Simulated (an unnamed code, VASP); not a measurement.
Two plane-wave programs on MgO

```
CELL_PARAMETERS angstrom
0.00000 2.10217 2.10217
1.98255 0.00000 2.10217
1.98255 2.10217 0.00000
ATOMIC_POSITIONS crystal
Mg 0.00000 0.00000 0.00000
O 0.50000 0.50000 0.50000
```

Change from the starting cell: uniaxial_x strain -5.7%.

Alike in both runs: task single point; functional r2SCAN; k mesh 10 × 10 × 10; no spin polarisation.

```csv
,VASP,unnamed code
version,VASP 6.6.1,unnamed code
potentials or method,"VASP PAW PBE potentials, release 64 (Mg_sv, O)","plane waves, PAW"
plane-wave cutoff (eV),920,500
occupations,"gaussian, width 0.01 eV",fixed
valence electrons in the cell,16,16
```

VASP gave:

* gap on the k mesh at the Fermi level (eV): 6.24
* pressure (GPa): 13.0
* traceless stress, the component that is largest in VASP (GPa): 13.10

Q: Estimate the unnamed code's values.

A: gap on the k mesh at the Fermi level (eV): 6.23; pressure (GPa): 12.5; traceless stress, the component that is largest in VASP (GPa): 12.83.

VASP's potentials were made for PBE, not for r2SCAN.

Time and hardware:

- unnamed code: 1.3 s of wall time on 4 threads of an Arm Neoverse V1, started by `dft run input.yaml --threads 4 --pin off --max-ram 5529MiB --backend cpu --events-out ev --progress --plain --runs-dir out`.

Each run was timed once on a shared host, so it is rough. A time includes anything else that the run computed. The unnamed code was a development build.
